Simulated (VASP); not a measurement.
# MgZn2TeS2 (P-4m2) in VASP: further runs

Runs on MgZn2TeS2. Level: PBE. Tasks: single point, relaxation of cell and atoms.

Program: VASP 6.6.1. These are calculated values, not measurements. Logs are shortened: lines on timing, memory, paths and dates and some standing lists are left out, and cuts for length are marked.

## (1) The cell of the first run

Symmetry: P-4m2, No. 115, tetragonal system. The conventional cell has a = 4.357 Å, b = 4.357 Å, c = 7.271 Å, α = 90.00°, β = 90.00°, γ = 90.00°. Mg (site symmetry -4m2) has 4 Zn at 2.51 Å and 4 Te at 3.08 Å and 4 S at 3.18 Å within 3.3 Å. Zn (site symmetry 2mm) has 2 Mg at 2.51 Å and 2 Te at 2.51 Å and 4 S at 3.26 Å within 3.3 Å. Within 3.3 Å of Te (site symmetry -4m2) lie 4 Zn at 2.51 Å and 4 Mg at 3.08 Å and 4 S at 3.18 Å. S (site symmetry 2mm) has 2 Mg at 3.18 Å and 2 Te at 3.18 Å and 6 Zn at 3.26 to 3.72 Å and 8 S at 4.06 to 4.36 Å within 4.4 Å.

The cell was generated, and may not be a known phase.

## (2) Single point, PBE

INCAR reads:

```
SYSTEM = MgZn2TeS2
PREC = Accurate
ENCUT = 520
EDIFF = 1E-6
ISMEAR = 0
SIGMA = 0.1
LREAL = .FALSE.
LASPH = .TRUE.
NELM = 80
ALGO = Normal
ISIF = 2
LWAVE = .FALSE.
LCHARG = .FALSE.
GGA = PE
NBANDS = 31
```

KPOINTS reads:

```
regular mesh
0
G
  4 4 4
  0 0 0
```

POSCAR reads:

```
MgZn2TeS2
1.0
    4.3567087900      0.0000000000      0.0000000000
    0.0000000000      4.3567087900      0.0000000000
    0.0000000000      0.0000000000      7.2712560600
Mg Zn Te S
1 2 1 2
Direct
    0.0000000000      0.0000000000      0.0000000000
    0.5000000000      0.0000000000      0.8291289800
    0.0000000000      0.5000000000      0.1708710200
    0.5000000000      0.5000000000      0.0000000000
    0.5000000000      0.0000000000      0.3182089900
    0.0000000000      0.5000000000      0.6817910100
```

Potentials or basis: VASP PAW PBE potentials, release 64 (Mg, Zn, Te, S).

Command:

```
$ cat potpaw_PBE.64/Mg/POTCAR potpaw_PBE.64/Zn/POTCAR potpaw_PBE.64/Te/POTCAR potpaw_PBE.64/S/POTCAR > POTCAR
$ mpirun -np 1 vasp_std > vasp.out
```

OUTCAR:

```text
SYSTEM = MgZn2TeS2
   PREC = Accurate
   ENCUT = 520
   EDIFF = 1E-6
   ISMEAR = 0
   LREAL = .FALSE.
   LASPH = .TRUE.
   NELM = 80
   ISIF = 2
   GGA = PE

 ion  position               nearest neighbor table
   1  0.000  0.000  0.000-   2 2.51   3 2.51   3 2.51   2 2.51   4 3.08   4 3.08   4 3.08   4 3.08
                             5 3.18   6 3.18   5 3.18   6 3.18
   2  0.500  0.000  0.829-   1 2.51   4 2.51   4 2.51   1 2.51
   3  0.000  0.500  0.171-   1 2.51   4 2.51   1 2.51   4 2.51
   4  0.500  0.500  0.000-   2 2.51   3 2.51   2 2.51   3 2.51   1 3.08   1 3.08   1 3.08   1 3.08
                             5 3.18   6 3.18   6 3.18   5 3.18
   5  0.500  0.000  0.318-   1 3.18   4 3.18   4 3.18   1 3.18
   6  0.000  0.500  0.682-   1 3.18   4 3.18   1 3.18   4 3.18

  LATTYP: Found a simple tetragonal cell.
 ALAT       =     4.3567087900
 C/A-ratio  =     1.6689791332

  Lattice vectors:

 A1 = (   4.3567087900,   0.0000000000,   0.0000000000)
 A2 = (   0.0000000000,   4.3567087900,   0.0000000000)
 A3 = (   0.0000000000,   0.0000000000,   7.2712560600)

Analysis of symmetry for initial positions (statically):
=====================================================================
 Subroutine PRICEL returns:
 Original cell was already a primitive cell.

 Routine SETGRP: Setting up the symmetry group for a
 simple tetragonal supercell.

 Subroutine GETGRP returns: Found  8 space group operations
 (whereof  8 operations were pure point group operations)
 out of a pool of 16 trial point group operations.

The static configuration has the point symmetry D_2d.

Analysis of symmetry for dynamics (positions and initial velocities):
=====================================================================
 Subroutine PRICEL returns:
 Original cell was already a primitive cell.

 Routine SETGRP: Setting up the symmetry group for a
 simple tetragonal supercell.

 Subroutine GETGRP returns: Found  8 space group operations
 (whereof  8 operations were pure point group operations)
 out of a pool of 16 trial point group operations.

The dynamic configuration has the point symmetry D_2d.

 Subroutine INISYM returns: Found  8 space group operations
 (whereof  8 operations are pure point group operations),
 and found     1 'primitive' translations

----------------------------------------------------------------------------------------

                                     Primitive cell

  volume of cell :     138.0151

  direct lattice vectors                    reciprocal lattice vectors
     4.356708790  0.000000000  0.000000000     0.229531063  0.000000000  0.000000000
     0.000000000  4.356708790  0.000000000     0.000000000  0.229531063  0.000000000
     0.000000000  0.000000000  7.271256060     0.000000000  0.000000000  0.137527821

  length of vectors
     4.356708790  4.356708790  7.271256060     0.229531063  0.229531063  0.137527821

  position of ions in fractional coordinates (direct lattice)
     0.000000000  0.000000000  0.000000000
     0.500000000  0.000000000  0.829128980
     0.000000000  0.500000000  0.170871020
     0.500000000  0.500000000  0.000000000
     0.500000000  0.000000000  0.318208990
     0.000000000  0.500000000  0.681791010

  ion indices of the primitive-cell ions
   primitive index   ion index
                 1           1
                 2           2
                 3           3
                 4           4
                 5           5
                 6           6

----------------------------------------------------------------------------------------

 KPOINTS: regular mesh

Automatic generation of k-mesh.
 Grid dimensions read from file:
 generate k-points for:    4    4    4

 Generating k-lattice:

  Cartesian coordinates                     Fractional coordinates (reciprocal lattice)
     0.057382766  0.000000000  0.000000000     0.250000000  0.000000000  0.000000000
     0.000000000  0.057382766  0.000000000     0.000000000  0.250000000  0.000000000
     0.000000000  0.000000000  0.034381955     0.000000000  0.000000000  0.250000000

  Length of vectors
     0.057382766  0.057382766  0.034381955

  Shift w.r.t. Gamma in fractional coordinates (k-lattice)
     0.000000000  0.000000000  0.000000000

 Subroutine IBZKPT returns following result:
 ===========================================

 Found     18 irreducible k-points:

 Following reciprocal coordinates:
            Coordinates               Weight
  0.000000  0.000000  0.000000      1.000000
  0.250000  0.000000  0.000000      4.000000
  0.500000  0.000000  0.000000      2.000000
  0.250000  0.250000  0.000000      4.000000
  0.500000  0.250000  0.000000      4.000000
  0.500000  0.500000  0.000000      1.000000
[... 10 lines left out ...]
  0.500000  0.250000  0.500000      4.000000
  0.500000  0.500000  0.500000      1.000000
   k-points           NKPTS =     18   k-points in BZ     NKDIM =     18   number of bands    NBANDS=     31
   number of dos      NEDOS =    301   number of ions     NIONS =      6
   total plane-waves  NPLWV =  55296
   dimension x,y,z NGX =    32 NGY =   32 NGZ =   54
   dimension x,y,z NGXF=    64 NGYF=   64 NGZF=  108
   ions per type =               1   2   1   2
   NGX,Y,Z   is equivalent  to a cutoff of  12.21, 12.21, 12.35 a.u.
   NGXF,Y,Z  is equivalent  to a cutoff of  24.42, 24.42, 24.69 a.u.
 SYSTEM =  MgZn2TeS2
   PREC   = accura    normal or accurate (medium, high low for compatibility)
   ISTART =      0    job   : 0-new  1-cont  2-samecut
   ICHARG =      2    charge: 1-file 2-atom 10-const
   ISPIN  =      1    spin polarized calculation?
   LNONCOLLINEAR =      F non collinear calculations
   LSORBIT =      F    spin-orbit coupling
   LASPH  =      T    aspherical Exc in radial PAW
   ENCUT  =  520.0 eV  38.22 Ry    6.18 a.u.   8.10  8.10 13.52*2*pi/ulx,y,z
   NELM   =     80;   NELMIN=  2; NELMDL= -5     # of ELM steps
   EDIFF  = 0.1E-05   stopping-criterion for ELM
   LREAL  =      F    real-space projection
   EDIFFG = 0.1E-04   stopping-criterion for IOM
   NSW    =      0    number of steps for IOM
   IBRION =     -1    ionic relax: 0-MD 1-quasi-New 2-CG
   NFREE  =      0    steps in history (QN), initial steepest desc. (CG)
   ISIF   =      2    stress and relaxation
   ISYM   =      2    0-nonsym 1-usesym 2-fastsym
   POTIM  = 0.5000    time-step for ionic-motion
   TEBEG  =    0.0;   TEEND  =   0.0 temperature during run
   PSTRESS=    0.0 pullay stress
   NELECT =      44.0000    total number of electrons
   NUPDOWN=      -1.0000    fix difference up-down
   EMIN   =  10.00;   EMAX   =-10.00  energy-range for DOS
   EFERMI =   0.00;   METHOD = LEGACY
   ISMEAR =     0;   SIGMA  =   0.10  broadening in eV -4-tet -1-fermi 0-gaus
   EFERMI_NEDOS =   21; number of points for ismear=-14 and -15
   IALGO  =     38    algorithm
   IMIX   =      4    mixing-type and parameters
     AMIX     =   0.40;   BMIX     =  1.00
     AMIX_MAG =   1.60;   BMIX_MAG =  1.00
  volume/ion in A,a.u.               =      23.00       155.23
  Fermi-wavevector in a.u.,A,eV,Ry     =   1.118365  2.113403 17.017354  1.250740
  Thomas-Fermi vector in A             =   2.254995
   LORBIT       =      0    0 simple, 1 ext, 2 COOP (PROOUT), +10 PAW based schemes
   GGA     = PE    functional components
   LHFCALC =     F    Hartree Fock is set to
   AEXX    =    0.0000 exact exchange contribution
   IVDW    =     0    specifies the selected vdW correction
   LEPSILON=     F    determine dielectric tensor
   LRPA    =     F    only Hartree local field effects (RPA)
 non-spin polarized calculation
 Gauss-broadening in eV      SIGMA  =   0.10
  energy-cutoff  :      520.00
  volume of cell :      138.02
 maximum number of plane-waves:      3740
   NGX = 17   NGY = 17   NGZ = 27

 number of electron      43.9999971 magnetization

 Free energy of the ion-electron system (eV)
  ---------------------------------------------------
  ext. energy  EPLUGINS =         0.00000000
  ---------------------------------------------------
  free energy    TOTEN  =       -11.30379016 eV

  energy without entropy =      -11.27828330  energy(sigma->0) =      -11.29103673

 E-fermi :   3.3375     XC(G=0):  -9.2078

 val. band max:        3.3271855431   @ k =   0.2500   0.0000   0.0000
 cond. band min:       3.3402741605   @ k =   0.5000   0.2500   0.2500
 fundamental gap:      0.0130886173
 Fermi energy:         3.3374831848

 k-point     1 :       0.0000    0.0000    0.0000
  band No.  band energies     occupation
      1     -10.7386      2.00000
      2      -8.1740      2.00000
      3      -7.7168      2.00000
      4      -5.1134      2.00000
      5      -5.1134      2.00000
      6      -5.0350      2.00000
[... 23 lines left out ...]
     30       9.3943      0.00000
     31       9.7028      0.00000

 k-point     2 :       0.2500    0.0000    0.0000
  band No.  band energies     occupation
      1     -10.4849      2.00000
      2      -8.1187      2.00000
      3      -7.7705      2.00000
      4      -5.1273      2.00000
      5      -5.1166      2.00000
      6      -5.0032      2.00000
[... 23 lines left out ...]
     30       8.7890      0.00000
     31       9.3755      0.00000

 k-point     3 :       0.5000    0.0000    0.0000
  band No.  band energies     occupation
      1     -10.1576      2.00000
      2      -8.1637      2.00000
      3      -7.8159      2.00000
      4      -5.1566      2.00000
      5      -5.1220      2.00000
      6      -4.9692      2.00000
[... 23 lines left out ...]
     30       9.3193      0.00000
     31       9.8557      0.00000

 k-point     4 :       0.2500    0.2500    0.0000
  band No.  band energies     occupation
      1     -10.2379      2.00000
      2      -8.0670      2.00000
      3      -7.8295      2.00000
      4      -5.1325      2.00000
      5      -5.0981      2.00000
      6      -4.9472      2.00000
[... 431 lines left out ...]
     30       9.8090      0.00000
     31      10.3031      0.00000

 k-point    17 :       0.5000    0.2500    0.5000
  band No.  band energies     occupation
      1      -9.9124      2.00000
      2      -8.0926      2.00000
      3      -7.8981      2.00000
      4      -5.1091      2.00000
      5      -5.1068      2.00000
      6      -4.9360      2.00000
[... 23 lines left out ...]
     30       9.9279      0.00000
     31      10.7126      0.00000

 k-point    18 :       0.5000    0.5000    0.5000
  band No.  band energies     occupation
      1      -9.6072      2.00000
      2      -8.0335      2.00000
      3      -8.0335      2.00000
      4      -5.0346      2.00000
      5      -5.0346      2.00000
      6      -4.9592      2.00000
[... 23 lines left out ...]
     30      10.7756      0.00000
     31      11.0597      0.00000

------------------------ aborting loop because EDIFF is reached ----------------------------------------

  FORCE on cell =-STRESS in cart. coord.  units (eV):
  Direction    XX          YY          ZZ          XY          YZ          ZX
  --------------------------------------------------------------------------------------
  -------------------------------------------------------------------------------------
  Total        6.7693322      6.7693322      1.4040263      0.0000000      0.0000000      0.0000000
  in kB       78.5832353     78.5832353     16.2989387      0.0000000      0.0000000      0.0000000
  external PRESSURE =      57.8218031 kB  Pullay stress =       0.0000000 kB

 VOLUME and BASIS-vectors are now :
 -----------------------------------------------------------------------------
  energy-cutoff  :      520.00
  volume of cell :      138.02
      direct lattice vectors                 reciprocal lattice vectors
     4.356708790  0.000000000  0.000000000     0.229531063  0.000000000  0.000000000
     0.000000000  4.356708790  0.000000000     0.000000000  0.229531063  0.000000000
     0.000000000  0.000000000  7.271256060     0.000000000  0.000000000  0.137527821

 POSITION                                       TOTAL-FORCE (eV/Angst)
 -----------------------------------------------------------------------------------
      0.00000      0.00000      0.00000        -0.000000     -0.000000      0.000000
      2.17835      0.00000      6.02881         0.000000     -0.000000     -3.256826
      0.00000      2.17835      1.24245        -0.000000     -0.000000      3.256826
      2.17835      2.17835      0.00000        -0.000000      0.000000      0.000000
      2.17835      0.00000      2.31378         0.000000     -0.000000     -0.708749
      0.00000      2.17835      4.95748        -0.000000     -0.000000      0.708749
 -----------------------------------------------------------------------------------
    total drift:                                0.000000      0.000000      0.000000

  FREE ENERGIE OF THE ION-ELECTRON SYSTEM (eV)
  ---------------------------------------------------
  free  energy   TOTEN  =       -11.3037901591 eV

  energy  without entropy=      -11.2782832970  energy(sigma->0) =      -11.29103673
```

It took 33 s on 1 thread of Intel Xeon 6975P-C (Granite Rapids), shared host; peak memory 0.26 GiB.

Results:

* Free energy: -11.3038 eV
* Pressure: 5.8 GPa
* Largest force: 3.257 eV/Å
* Band gap on the k mesh: zero (bands 22 and 23 overlap by 0.71 eV)

Forces on the atoms (eV/Å):
```
Mg   0.000  0.000  0.000
Zn   0.000  0.000 -3.257
Zn   0.000  0.000  3.257
Te   0.000  0.000  0.000
S    0.000  0.000 -0.709
S    0.000  0.000  0.709
```

Levels at points of the mesh, in eV from the Fermi level:
```
           k point  band 18  band 19  band 20  band 21  band 22  band 23  band 24  band 25  band 26  band 27
(0.00, 0.00, 0.00)    -1.81    -1.58    -1.35    -1.35    -0.65    -0.65     1.02     1.65     3.28     3.28
(0.50, 0.00, 0.00)    -1.84    -1.23    -0.91    -0.84    -0.76     0.44     0.64     1.09     2.63     3.81
(0.50, 0.50, 0.00)    -2.57    -2.09    -2.09    -1.88    -0.28     0.66     1.71     1.71     3.26     6.12
(0.00, 0.00, 0.50)    -2.55    -1.70    -1.70    -0.27    -0.27    -0.15     0.83     1.13     2.44     3.34
(0.50, 0.00, 0.50)    -2.13    -1.47    -1.20    -1.13    -0.84     0.44     0.97     1.10     2.27     3.12
(0.50, 0.50, 0.50)    -3.01    -1.36    -1.36    -1.19    -0.03     0.33     0.46     0.46     2.89     6.43
```

Caveat: the k points lie up to 0.36 Å⁻¹ apart, too coarse for converged energies and pressures of a metal; semilocal functionals underestimate gaps, and a narrow one can read as zero; spin-orbit coupling is left out, which moves the levels of the heavy elements; forces of over 1 eV/Å act on the atoms, so gaps and moduli don't describe the material at rest.

## (3) Single point, PBE

This run uses another cell than the first one, of 25.06 Å³/atom.

INCAR reads:

```
  ALGO = Normal
  EDIFF = 1E-7
  ENCUT = 520
  GGA = PE
  ISIF = 2
  ISMEAR = 0
  LASPH = T
  LCHARG = F
  LREAL = F
  LWAVE = F
  NBANDS = 31
  NELM = 60
  PREC = Accurate
  SIGMA = 0.1
```

KPOINTS reads:

```
k-points
0
Gamma
  4 4 4
```

POSCAR reads:

```
MgZn2TeS2
1.0
    3.7892045703      0.0000000000      0.0000000000
    0.0000000000      3.7892045703      0.0000000000
    0.0000000000      0.0000000000     10.4708466122
Mg Zn Te S
1 2 1 2
Direct
    0.0000000000      0.0000000000      0.0000000000
    0.5000000000      0.0000000000      0.5935844626
    0.0000000000      0.5000000000      0.4064155374
    0.5000000000      0.5000000000      0.0000000000
    0.5000000000      0.0000000000      0.3706340480
    0.0000000000      0.5000000000      0.6293659520
```

Potentials or basis: VASP PAW PBE potentials, release 64 (Mg, Zn, Te, S).

Command:

```
$ cat potpaw_PBE.64/Mg/POTCAR potpaw_PBE.64/Zn/POTCAR potpaw_PBE.64/Te/POTCAR potpaw_PBE.64/S/POTCAR > POTCAR
$ mpirun -np 1 vasp_std > vasp.out
```

Wall time 48 s (1 thread of Intel Xeon 6975P-C (Granite Rapids), shared host); peak memory 0.28 GiB.

Results (log left out):

```
Free energy            : -17.0205 eV
Pressure               : 0.2 GPa
Largest force          : 0.036 eV/Å
Band gap on the k mesh : 0.13 eV (least direct gap 0.42 eV)
```

Forces on the atoms (eV/Å):
```
Mg   0.000  0.000  0.000
Zn   0.000  0.000  0.036
Zn   0.000  0.000 -0.036
Te   0.000  0.000  0.000
S    0.000  0.000 -0.027
S    0.000  0.000  0.027
```

Stress tensor (GPa, compression positive):
```
0.05 0.00 0.00
0.00 0.05 0.00
0.00 0.00 0.41
```

Levels at points of the mesh, in eV from the valence-band top:
```tsv
k point	band 20	band 21	band 22	band 23	band 24	band 25
(0.00, 0.00, 0.00)	-1.31	-0.75	-0.75	0.14	0.67	2.72
(0.50, 0.00, 0.00)	-0.95	-0.93	0.00	2.04	3.42	3.67
(0.50, 0.50, 0.00)	-2.96	-2.94	-0.24	0.22	0.22	0.28
(0.00, 0.00, 0.50)	-1.33	-0.74	-0.74	0.57	0.64	2.47
(0.50, 0.00, 0.50)	-0.93	-0.91	0.00	2.44	3.27	3.31
(0.50, 0.50, 0.50)	-2.96	-2.91	-0.29	0.13	0.13	0.31
```

Caveat: semilocal functionals underestimate gaps, and a narrow one can read as zero; spin-orbit coupling is left out, which moves the levels of the heavy elements.

[end of part 1 of 2]
